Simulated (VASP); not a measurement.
# Pb (P6_3/mmc) in VASP: notebook

The runs below take Pb through relaxation of cell and atoms, single point, with BLYP, PBEsol, r2SCAN.

All numbers are computed with VASP 6.6.1; they aren't measurements. Logs are shortened: lines on timing, memory, paths and dates and some standing lists are left out, and cuts for length are marked.

### Step 1. The cell of the first run

It takes space group P6_3/mmc (No. 194, hexagonal). Conventional cell: a = 3.480 Å, b = 3.480 Å, c = 5.590 Å, α = 90.00°, β = 90.00°, γ = 120.00°. Within 4.5 Å of Pb (site symmetry -6m2) lie 12 Pb at 3.44 to 3.48 Å.

This isn't the form of Pb at room conditions, which is fcc.

### Step 2. Relaxation of cell and atoms, BLYP

Contents of INCAR:

```
PREC     = Accurate       # precision mode
ENCUT    = 600            # plane-wave cutoff, eV
EDIFF    = 1E-6           # SCF threshold, eV
ISMEAR   = -1             # smearing method
SIGMA    = 0.05           # smearing width, eV
LREAL    = F              # projectors in reciprocal space
LASPH    = T              # aspherical terms in the spheres
NELM     = 80             # most SCF steps
ALGO     = Fast           # electronic algorithm
ISIF     = 3              # what is computed and relaxed
LWAVE    = F              # write WAVECAR
LCHARG   = F              # write CHGCAR
GGA      = B5             # functional
ALDAX    = 1.0          
AGGAX    = 1.0          
AGGAC    = 1.0          
ALDAC    = 0.0          
IBRION   = 2              # ionic algorithm
NSW      = 60             # ionic steps
EDIFFG   = -0.01          # ionic threshold
```

Contents of KPOINTS:

```
regular mesh
0
Gamma
  9 9 5
```

Contents of POSCAR:

```
Pb
1.0
    3.4800000000      0.0000000000      0.0000000000
   -1.7400000000      3.0137684052      0.0000000000
    0.0000000000      0.0000000000      5.5900000000
Pb
2
Direct
    0.6666666667      0.3333333333      0.7500000000
    0.3333333333      0.6666666667      0.2500000000
```

Potentials or basis: VASP PAW PBE potentials, release 64 (Pb_d).

The run is started by

```bash
> cat potpaw_PBE.64/Pb_d/POTCAR > POTCAR
> mpirun -np 1 vasp_std > vasp.out
```

OUTCAR:

```text
PREC = Accurate
   ENCUT = 600
   EDIFF = 1E-6
   ISMEAR = -1
   LREAL = F
   LASPH = T
   NELM = 80
   ISIF = 3
   GGA = B5
   IBRION = 2
   NSW = 60
   EDIFFG = -0.01

 ion  position               nearest neighbor table
   1  0.667  0.333  0.750-   2 3.44   2 3.44   2 3.44   2 3.44   2 3.44   2 3.44
   2  0.333  0.667  0.250-   1 3.44   1 3.44   1 3.44   1 3.44   1 3.44   1 3.44

  LATTYP: Found a hexagonal cell.
 ALAT       =     3.4800000000
 C/A-ratio  =     1.6063218391

  Lattice vectors:

 A1 = (   3.4800000000,   0.0000000000,   0.0000000000)
 A2 = (  -1.7400000000,   3.0137684052,   0.0000000000)
 A3 = (   0.0000000000,   0.0000000000,   5.5900000000)

Analysis of symmetry for initial positions (statically):
=====================================================================
 Subroutine PRICEL returns:
 Original cell was already a primitive cell.

 Routine SETGRP: Setting up the symmetry group for a
 hexagonal supercell.

 Subroutine GETGRP returns: Found 24 space group operations
 (whereof 12 operations were pure point group operations)
 out of a pool of 24 trial point group operations.

The static configuration has the point symmetry D_3d.
 The point group associated with its full space group is D_6h.

Analysis of symmetry for dynamics (positions and initial velocities):
=====================================================================
 Subroutine PRICEL returns:
 Original cell was already a primitive cell.

 Routine SETGRP: Setting up the symmetry group for a
 hexagonal supercell.

 Subroutine GETGRP returns: Found 24 space group operations
 (whereof 12 operations were pure point group operations)
 out of a pool of 24 trial point group operations.

The dynamic configuration has the point symmetry D_3d.
 The point group associated with its full space group is D_6h.

 Subroutine INISYM returns: Found 24 space group operations
 (whereof 12 operations are pure point group operations),
 and found     1 'primitive' translations

----------------------------------------------------------------------------------------

                                     Primitive cell

  volume of cell :      58.6274

  direct lattice vectors                    reciprocal lattice vectors
     3.480000000  0.000000000  0.000000000     0.287356322  0.165905250  0.000000000
    -1.740000000  3.013768405  0.000000000     0.000000000  0.331810500  0.000000000
     0.000000000  0.000000000  5.590000000     0.000000000  0.000000000  0.178890877

  length of vectors
     3.480000000  3.480000000  5.590000000     0.331810500  0.331810500  0.178890877

  position of ions in fractional coordinates (direct lattice)
     0.666666667  0.333333333  0.750000000
     0.333333333  0.666666667  0.250000000

  ion indices of the primitive-cell ions
   primitive index   ion index
                 1           1
                 2           2

----------------------------------------------------------------------------------------

 KPOINTS: regular mesh

Automatic generation of k-mesh.
 Grid dimensions read from file:
 generate k-points for:    9    9    5

 Generating k-lattice:

  Cartesian coordinates                     Fractional coordinates (reciprocal lattice)
     0.031928480  0.018433917  0.000000000     0.111111111 -0.000000000  0.000000000
     0.000000000  0.036867833  0.000000000     0.000000000  0.111111111  0.000000000
     0.000000000  0.000000000  0.035778175     0.000000000  0.000000000  0.200000000

  Length of vectors
     0.036867833  0.036867833  0.035778175

  Shift w.r.t. Gamma in fractional coordinates (k-lattice)
     0.000000000  0.000000000  0.000000000

 Subroutine IBZKPT returns following result:
 ===========================================

 Found     36 irreducible k-points:

 Following reciprocal coordinates:
            Coordinates               Weight
  0.000000  0.000000  0.000000      1.000000
  0.111111  0.000000  0.000000      6.000000
  0.222222  0.000000  0.000000      6.000000
  0.333333  0.000000  0.000000      6.000000
  0.444444  0.000000  0.000000      6.000000
  0.111111  0.111111  0.000000      6.000000
[... 16 lines left out ...]
  0.333333  0.222222  0.200000     24.000000
  0.333333  0.333333  0.200000      4.000000
 [... further k-points ...]
   k-points           NKPTS =     36   k-points in BZ     NKDIM =     36   number of bands    NBANDS=     18
   number of dos      NEDOS =    301   number of ions     NIONS =      2
   total plane-waves  NPLWV =  37632
   dimension x,y,z NGX =    28 NGY =   28 NGZ =   48
   dimension x,y,z NGXF=    56 NGYF=   56 NGZF=   96
   ions per type =               2
   NGX,Y,Z   is equivalent  to a cutoff of  13.38, 13.38, 14.28 a.u.
   NGXF,Y,Z  is equivalent  to a cutoff of  26.75, 26.75, 28.55 a.u.
 SYSTEM =  unknown system
   PREC   = accura    normal or accurate (medium, high low for compatibility)
   ISTART =      0    job   : 0-new  1-cont  2-samecut
   ICHARG =      2    charge: 1-file 2-atom 10-const
   ISPIN  =      1    spin polarized calculation?
   LNONCOLLINEAR =      F non collinear calculations
   LSORBIT =      F    spin-orbit coupling
   LASPH  =      T    aspherical Exc in radial PAW
   ENCUT  =  600.0 eV  44.10 Ry    6.64 a.u.   6.95  6.95 11.16*2*pi/ulx,y,z
   NELM   =     80;   NELMIN=  2; NELMDL= -5     # of ELM steps
   EDIFF  = 0.1E-05   stopping-criterion for ELM
   LREAL  =      F    real-space projection
   EDIFFG = -.1E-01   stopping-criterion for IOM
   NSW    =     60    number of steps for IOM
   IBRION =      2    ionic relax: 0-MD 1-quasi-New 2-CG
   NFREE  =      1    steps in history (QN), initial steepest desc. (CG)
   ISIF   =      3    stress and relaxation
   ISYM   =      2    0-nonsym 1-usesym 2-fastsym
   POTIM  = 0.5000    time-step for ionic-motion
   TEBEG  =    0.0;   TEEND  =   0.0 temperature during run
   PSTRESS=    0.0 pullay stress
   NELECT =      28.0000    total number of electrons
   NUPDOWN=      -1.0000    fix difference up-down
   EMIN   =  10.00;   EMAX   =-10.00  energy-range for DOS
   EFERMI =   0.00;   METHOD = LEGACY
   ISMEAR =    -1;   SIGMA  =   0.05  broadening in eV -4-tet -1-fermi 0-gaus
   EFERMI_NEDOS =   21; number of points for ismear=-14 and -15
   IALGO  =     68    algorithm
   IMIX   =      4    mixing-type and parameters
     AMIX     =   0.40;   BMIX     =  1.00
     AMIX_MAG =   1.60;   BMIX_MAG =  1.00
  volume/ion in A,a.u.               =      29.31       197.82
  Fermi-wavevector in a.u.,A,eV,Ry     =   1.279658  2.418203 22.279870  1.637524
  Thomas-Fermi vector in A             =   2.412131
   LORBIT       =      0    0 simple, 1 ext, 2 COOP (PROOUT), +10 PAW based schemes
   GGA     = B5    functional components
   LHFCALC =     F    Hartree Fock is set to
   AEXX    =    0.0000 exact exchange contribution
   IVDW    =     0    specifies the selected vdW correction
   LEPSILON=     F    determine dielectric tensor
   LRPA    =     F    only Hartree local field effects (RPA)
 conjugate gradient relaxation of ions
 non-spin polarized calculation
 RMM-DIIS sequential band-by-band and
  energy-cutoff  :      600.00
  volume of cell :       58.63
 maximum number of plane-waves:      1971
 NGX is ok and might be reduce to    28

--------------------------------------- Ionic step        1  -------------------------------------------

 number of electron      27.9999996 magnetization

 Free energy of the ion-electron system (eV)
  ---------------------------------------------------
  ext. energy  EPLUGINS =         0.00000000
  ---------------------------------------------------
  free energy    TOTEN  =        -5.45130356 eV

  energy without entropy =       -5.43959791  energy(sigma->0) =       -5.44545073

------------------------ aborting loop because EDIFF is reached ----------------------------------------

  FORCE on cell =-STRESS in cart. coord.  units (eV):
  Direction    XX          YY          ZZ          XY          YZ          ZX
  --------------------------------------------------------------------------------------
  -------------------------------------------------------------------------------------
  Total        2.5773097      2.5773097      3.8983442      0.0000000      0.0000000      0.0000000
  in kB       70.4330127     70.4330127    106.5343921      0.0000000      0.0000000      0.0000000
  external PRESSURE =      82.4668058 kB  Pullay stress =       0.0000000 kB

 VOLUME and BASIS-vectors are now :
 -----------------------------------------------------------------------------
  energy-cutoff  :      600.00
  volume of cell :       58.63
      direct lattice vectors                 reciprocal lattice vectors
     3.480000000  0.000000000  0.000000000     0.287356322  0.165905250  0.000000000
    -1.740000000  3.013768405  0.000000000     0.000000000  0.331810500  0.000000000
     0.000000000  0.000000000  5.590000000     0.000000000  0.000000000  0.178890877
[... 145 lines left out ...]
 POSITION                                       TOTAL-FORCE (eV/Angst)
 -----------------------------------------------------------------------------------
      1.82961      1.05632      4.53257         0.000000     -0.000000      0.000000
     -0.00000      2.11265      1.51086        -0.000000      0.000000     -0.000000
 -----------------------------------------------------------------------------------
    total drift:                               -0.000000      0.000000      0.000000

  FREE ENERGIE OF THE ION-ELECTRON SYSTEM (eV)
  ---------------------------------------------------
  free  energy   TOTEN  =        -5.7087403039 eV

  energy  without entropy=       -5.6932860811  energy(sigma->0) =       -5.70101319

--------------------------------------- Ionic step        6  -------------------------------------------

 number of electron      28.0000003 magnetization

 Free energy of the ion-electron system (eV)
  ---------------------------------------------------
  ext. energy  EPLUGINS =         0.00000000
  ---------------------------------------------------
  free energy    TOTEN  =        -5.70898849 eV

  energy without entropy =       -5.69241223  energy(sigma->0) =       -5.70070036

 E-fermi :   6.2051     XC(G=0):  -8.9455

 val. band max:        6.2021607049   @ k =   0.3333   0.0000   0.2000
 cond. band min:       6.2369319238   @ k =   0.3333   0.1111   0.2000
 fundamental gap:      0.0347712189
 Fermi energy:         6.2051085835

 k-point     1 :       0.0000    0.0000    0.0000
  band No.  band energies     occupation
      1     -10.7406      2.00000
      2     -10.7391      2.00000
      3     -10.7204      2.00000
      4     -10.7204      2.00000
      5     -10.7088      2.00000
      6     -10.7088      2.00000
[... 10 lines left out ...]
     17      12.4786      0.00000
     18      12.4786      0.00000
[... 463 lines left out ...]
 k-point    24 :       0.3333    0.3333    0.2000
  band No.  band energies     occupation
      1     -10.7552      2.00000
      2     -10.7145      2.00000
      3     -10.7145      2.00000
      4     -10.6495      2.00000
      5     -10.6495      2.00000
      6     -10.6467      2.00000
[... 10 lines left out ...]
     17       8.3895      0.00000
     18       8.3895      0.00000

 [... further k-points ...]

------------------------ aborting loop because EDIFF is reached ----------------------------------------

  FORCE on cell =-STRESS in cart. coord.  units (eV):
  Direction    XX          YY          ZZ          XY          YZ          ZX
  --------------------------------------------------------------------------------------
  -------------------------------------------------------------------------------------
  Total        0.0038659      0.0038659     -0.0038425     -0.0000000      0.0000000      0.0000000
  in kB        0.0885618      0.0885618     -0.0880255     -0.0000000      0.0000000      0.0000000
  external PRESSURE =       0.0296994 kB  Pullay stress =       0.0000000 kB

 VOLUME and BASIS-vectors are now :
 -----------------------------------------------------------------------------
  energy-cutoff  :      600.00
  volume of cell :       69.94
      direct lattice vectors                 reciprocal lattice vectors
     3.647688213 -0.000000000 -0.000000000     0.274146238  0.158278404  0.000000000
    -1.823844107  3.158990658  0.000000000     0.000000000  0.316556808  0.000000000
     0.000000000  0.000000000  6.069412924    -0.000000000 -0.000000000  0.164760581

 POSITION                                       TOTAL-FORCE (eV/Angst)
 -----------------------------------------------------------------------------------
      1.82384      1.05300      4.55206        -0.000000     -0.000000      0.000000
     -0.00000      2.10599      1.51735         0.000000      0.000000     -0.000000
 -----------------------------------------------------------------------------------
    total drift:                               -0.000000      0.000000      0.000000

  FREE ENERGIE OF THE ION-ELECTRON SYSTEM (eV)
  ---------------------------------------------------
  free  energy   TOTEN  =        -5.7089884929 eV

  energy  without entropy=       -5.6924122330  energy(sigma->0) =       -5.70070036

 reached required accuracy - stopping structural energy minimisation
```

Run time: 6 min. Hardware: 1 thread of Oxide Virtual Turin-like, shared host; peak memory 0.18 GiB.

Results:

```yaml
Free_energy: -5.7090 eV
Relaxed_volume: 34.97 Å³/atom
Relaxed_cell: a = 3.648 Å, b = 3.648 Å, c = 6.069 Å, α = 90.00°, β = 90.00°, γ = 120.00°
Space_group_after_relaxing_to_0.1_Å: P6_3/mmc (No. 194)
Energy_gained_by_relaxing: 128.8 meV/atom
Ionic_steps: 6
Pressure_after_relaxing: 0.0 GPa
Band_gap_on_the_k_mesh: zero (bands 14 and 15 overlap by 6.31 eV)
```

Step by step:
| step | energy change (eV) | largest force (eV/Å) | pressure (GPa) | volume (Å³) |
| --- | --- | --- | --- | --- |
| 1 | 0.0000 | 0.0000 | 8.25 | 58.63 |
| 2 | -0.2502 | 0.0000 | -0.95 | 72.36 |
| 3 | -0.2572 | 0.0000 | 0.04 | 69.89 |
| 4 | -0.2572 | 0.0000 | -0.05 | 70.13 |
| 5 | -0.2574 | 0.0000 | -0.05 | 70.08 |
| 6 | -0.2577 | 0.0000 | 0.00 | 69.94 |

Final structure:
```
Pb
1.0
     3.64769    0.00000    0.00000
    -1.82384    3.15899    0.00000
     0.00000    0.00000    6.06941
Pb
2
Direct
  0.66667 0.33333 0.75000
  0.33333 0.66667 0.25000
```

Levels at points of the mesh, in eV from the Fermi level:
| k point | band 12 | band 13 | band 14 | band 15 | band 16 | band 17 |
| --- | --- | --- | --- | --- | --- | --- |
| (0.00, 0.00, 0.00) | -8.21 | -3.43 | 4.88 | 4.88 | 6.02 | 6.27 |

Caveat: the volume moved by over 15 % at a fixed basis, so the end points are rough; the PAW data sets were made with another functional, which shifts forces and pressure a little; spin-orbit coupling is left out, which moves the levels of the heavy elements. BLYP gives volumes clearly too large for solids.

[end of part 1 of 2]

The gap in the log of VASP goes by the Fermi energy; the results here count the filled bands.